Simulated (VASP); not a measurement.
# Sc3BN2 (P4/mmm) in VASP: notebook

Sc3BN2 is run at these levels: PBE; tasks: single point.

All numbers are computed with VASP 6.6.1; they aren't measurements. Logs are shortened: lines on timing, memory, paths and dates and some standing lists are left out, and cuts for length are marked.

## (1) The cell of the first run

Symmetry: P4/mmm, No. 123, tetragonal system. The conventional cell has a = 4.847 Å, b = 4.847 Å, c = 4.267 Å, α = 90.00°, β = 90.00°, γ = 90.00°. Sc (site symmetry mmm) has 2 N at 2.13 Å and 2 B at 2.42 Å within 2.8 Å. Sc (site symmetry 4/mmm) has 2 B at 2.13 Å and 4 N at 2.42 Å within 2.8 Å. B (site symmetry 4/mmm) has 6 Sc at 2.13 to 2.42 Å within 2.8 Å. N (site symmetry mmm) has 4 Sc at 2.13 to 2.42 Å within 2.8 Å.

The cell was generated, and may not be a known phase.

## (2) Single point, PBE

INCAR

```
PREC = Accurate
ENCUT = 520
EDIFF = 1E-7
ISMEAR = 0
SIGMA = 0.1
LREAL = False
LASPH = True
NELM = 100
ALGO = Normal
ISIF = 2
LWAVE = False
LCHARG = True
GGA = PE
LELF = True
LVHAR = True
NBANDS = 32
```

KPOINTS

```
Automatic mesh
0
Gamma
  4 4 4
```

POSCAR

```
Sc3BN2
1.0
    4.8468066850      0.0000000000      0.0000000000
    0.0000000000      4.8468066850      0.0000000000
    0.0000000000      0.0000000000      4.2667477415
Sc B N
3 1 2
Direct
    0.5000000000      0.0000000000      0.5776277687
    0.0000000000      0.5000000000      0.5776277687
    0.0000000000      0.0000000000      1.0776050115
    0.0000000000      0.0000000000      0.5776138144
    0.5000000000      0.0000000000      0.0776182783
    0.0000000000      0.5000000000      0.0776182783
```

Potentials or basis: VASP PAW PBE potentials, release 64 (Sc_sv, B, N).

Launch:

```console
> cat potpaw_PBE.64/Sc_sv/POTCAR potpaw_PBE.64/B/POTCAR potpaw_PBE.64/N/POTCAR > POTCAR
> mpirun -np 1 vasp_std > vasp.out
```

OUTCAR:

```text
PREC = Accurate
   ENCUT = 520
   EDIFF = 1E-7
   ISMEAR = 0
   LREAL = False
   LASPH = True
   NELM = 100
   ISIF = 2
   GGA = PE

 ion  position               nearest neighbor table
   1  0.500  0.000  0.578-   5 2.13   5 2.13   4 2.42   4 2.42   3 3.23   3 3.23   3 3.23   3 3.23
                             2 3.43   2 3.43   2 3.43   2 3.43
   2  0.000  0.500  0.578-   6 2.13   6 2.13   4 2.42   4 2.42   3 3.23   3 3.23   3 3.23   3 3.23
                             1 3.43   1 3.43   1 3.43   1 3.43
   3  0.000  0.000  0.078-   4 2.13   4 2.13   5 2.42   6 2.42   6 2.42   5 2.42   2 3.23   2 3.23
                             1 3.23   1 3.23   2 3.23   1 3.23   2 3.23   1 3.23
   4  0.000  0.000  0.578-   3 2.13   3 2.13   1 2.42   2 2.42   2 2.42   1 2.42
   5  0.500  0.000  0.078-   1 2.13   1 2.13   3 2.42   3 2.42
   6  0.000  0.500  0.078-   2 2.13   2 2.13   3 2.42   3 2.42

  LATTYP: Found a simple tetragonal cell.
 ALAT       =     4.8468066850
 C/A-ratio  =     0.8803214196

  Lattice vectors:

 A1 = (   4.8468066850,   0.0000000000,   0.0000000000)
 A2 = (   0.0000000000,   4.8468066850,   0.0000000000)
 A3 = (   0.0000000000,   0.0000000000,   4.2667477415)

Analysis of symmetry for initial positions (statically):
=====================================================================
 Subroutine PRICEL returns:
 Original cell was already a primitive cell.

 Routine SETGRP: Setting up the symmetry group for a
 simple tetragonal supercell.

 Subroutine GETGRP returns: Found  8 space group operations
 (whereof  8 operations were pure point group operations)
 out of a pool of 16 trial point group operations.

The static configuration has the point symmetry C_4v.

Analysis of symmetry for dynamics (positions and initial velocities):
=====================================================================
 Subroutine PRICEL returns:
 Original cell was already a primitive cell.

 Routine SETGRP: Setting up the symmetry group for a
 simple tetragonal supercell.

 Subroutine GETGRP returns: Found  8 space group operations
 (whereof  8 operations were pure point group operations)
 out of a pool of 16 trial point group operations.

The dynamic configuration has the point symmetry C_4v.

 Subroutine INISYM returns: Found  8 space group operations
 (whereof  8 operations are pure point group operations),
 and found     1 'primitive' translations

[... 95 lines left out ...]
   EDIFF  = 0.1E-06   stopping-criterion for ELM
   LREAL  =      F    real-space projection
   EDIFFG = 0.1E-05   stopping-criterion for IOM
   NSW    =      0    number of steps for IOM
   IBRION =     -1    ionic relax: 0-MD 1-quasi-New 2-CG
   NFREE  =      0    steps in history (QN), initial steepest desc. (CG)
   ISIF   =      2    stress and relaxation
   ISYM   =      2    0-nonsym 1-usesym 2-fastsym
   POTIM  = 0.5000    time-step for ionic-motion
   TEBEG  =    0.0;   TEEND  =   0.0 temperature during run
   PSTRESS=    0.0 pullay stress
   NELECT =      46.0000    total number of electrons
   NUPDOWN=      -1.0000    fix difference up-down
   EMIN   =  10.00;   EMAX   =-10.00  energy-range for DOS
   EFERMI =   0.00;   METHOD = LEGACY
   ISMEAR =     0;   SIGMA  =   0.10  broadening in eV -4-tet -1-fermi 0-gaus
   EFERMI_NEDOS =   21; number of points for ismear=-14 and -15
   IALGO  =     38    algorithm
   IMIX   =      4    mixing-type and parameters
     AMIX     =   0.40;   BMIX     =  1.00
     AMIX_MAG =   1.60;   BMIX_MAG =  1.00
  volume/ion in A,a.u.               =      16.71       112.73
  Fermi-wavevector in a.u.,A,eV,Ry     =   1.262771  2.386291 21.695728  1.594591
  Thomas-Fermi vector in A             =   2.396162
   LORBIT       =      0    0 simple, 1 ext, 2 COOP (PROOUT), +10 PAW based schemes
   GGA     = PE    functional components
   LHFCALC =     F    Hartree Fock is set to
   AEXX    =    0.0000 exact exchange contribution
   IVDW    =     0    specifies the selected vdW correction
   LEPSILON=     F    determine dielectric tensor
   LRPA    =     F    only Hartree local field effects (RPA)
 non-spin polarized calculation
 Gauss-broadening in eV      SIGMA  =   0.10
  energy-cutoff  :      520.00
  volume of cell :      100.23
 maximum number of plane-waves:      2728
   NGX = 19   NGY = 19   NGZ = 15

 number of electron      46.0000011 magnetization

 Free energy of the ion-electron system (eV)
  ---------------------------------------------------
  ext. energy  EPLUGINS =         0.00000000
  ---------------------------------------------------
  free energy    TOTEN  =       -43.56615252 eV

  energy without entropy =      -43.54988826  energy(sigma->0) =      -43.55802039

 E-fermi :   2.5752     XC(G=0):  -9.7702

 val. band max:        2.5520914131   @ k =   0.5000   0.2500   0.2500
 cond. band min:       2.5816847405   @ k =   0.0000   0.0000   0.0000
 fundamental gap:      0.0295933274
 Fermi energy:         2.5751513246

 k-point     1 :       0.0000    0.0000    0.0000
  band No.  band energies     occupation
      1     -45.9781      2.00000
      2     -45.9534      2.00000
      3     -45.2022      2.00000
      4     -24.9514      2.00000
      5     -24.9514      2.00000
      6     -24.6127      2.00000
[... 619 lines left out ...]
     31       7.4597      0.00000
     32       7.6260      0.00000

------------------------ aborting loop because EDIFF is reached ----------------------------------------

  FORCE on cell =-STRESS in cart. coord.  units (eV):
  Direction    XX          YY          ZZ          XY          YZ          ZX
  --------------------------------------------------------------------------------------
  -------------------------------------------------------------------------------------
  Total        0.1110079      0.1110079      0.5093208      0.0000000     -0.0000000      0.0000000
  in kB        1.7744189      1.7744189      8.1412981      0.0000000     -0.0000000      0.0000000
  external PRESSURE =       3.8967120 kB  Pullay stress =       0.0000000 kB

 VOLUME and BASIS-vectors are now :
 -----------------------------------------------------------------------------
  energy-cutoff  :      520.00
  volume of cell :      100.23
      direct lattice vectors                 reciprocal lattice vectors
     4.846806685  0.000000000  0.000000000     0.206321412  0.000000000  0.000000000
     0.000000000  4.846806685  0.000000000     0.000000000  0.206321412  0.000000000
     0.000000000  0.000000000  4.266747741     0.000000000  0.000000000  0.234370547

 POSITION                                       TOTAL-FORCE (eV/Angst)
 -----------------------------------------------------------------------------------
      2.42340      0.00000      2.46459        -0.000000      0.000000     -0.000453
      0.00000      2.42340      2.46459         0.000000      0.000000     -0.000453
      0.00000      0.00000      0.33112         0.000000      0.000000      0.001336
      0.00000      0.00000      2.46453         0.000000     -0.000000     -0.000478
      2.42340      0.00000      0.33118        -0.000000      0.000000      0.000024
      0.00000      2.42340      0.33118        -0.000000     -0.000000      0.000024
 -----------------------------------------------------------------------------------
    total drift:                                0.000000      0.000000      0.000086

  FREE ENERGIE OF THE ION-ELECTRON SYSTEM (eV)
  ---------------------------------------------------
  free  energy   TOTEN  =       -43.5661525165 eV

  energy  without entropy=      -43.5498882626  energy(sigma->0) =      -43.55802039
```

Wall time 2.1 min (1 thread of Intel Xeon Platinum 8375C at 2.90GHz (Ice Lake), shared host); peak memory 0.21 GiB.

Results:

| Property | Result |
| --- | --- |
| Free energy | -43.5662 eV |
| Pressure | 0.4 GPa |
| Band gap on the k mesh | zero (bands 23 and 24 overlap by 1.77 eV) |

Stress tensor (GPa, compression positive):
```
0.18 0.00 0.00
0.00 0.18 0.00
0.00 0.00 0.81
```

Levels at points of the mesh, in eV from the Fermi level:
```csv
k point,band 21,band 22,band 23,band 24,band 25,band 26
"(0.00, 0.00, 0.00)",0.17,0.17,0.63,1.07,1.07,1.68
"(0.50, 0.00, 0.00)",-0.63,-0.37,0.92,1.29,1.32,1.58
"(0.50, 0.50, 0.00)",-0.66,-0.66,0.17,0.66,2.06,2.06
"(0.00, 0.00, 0.50)",-0.63,-0.63,-0.49,-0.49,0.11,1.01
"(0.50, 0.00, 0.50)",-1.38,-1.37,-1.04,-0.85,1.03,1.88
"(0.50, 0.50, 0.50)",-1.56,-1.56,-0.77,-0.07,1.98,2.11
```

Caveat: the k points lie up to 0.37 Å⁻¹ apart, too coarse for converged energies and pressures of a metal.

(Part 1 of 2 ends here.)

The gap in the log of VASP goes by the Fermi energy; the results here count the filled bands.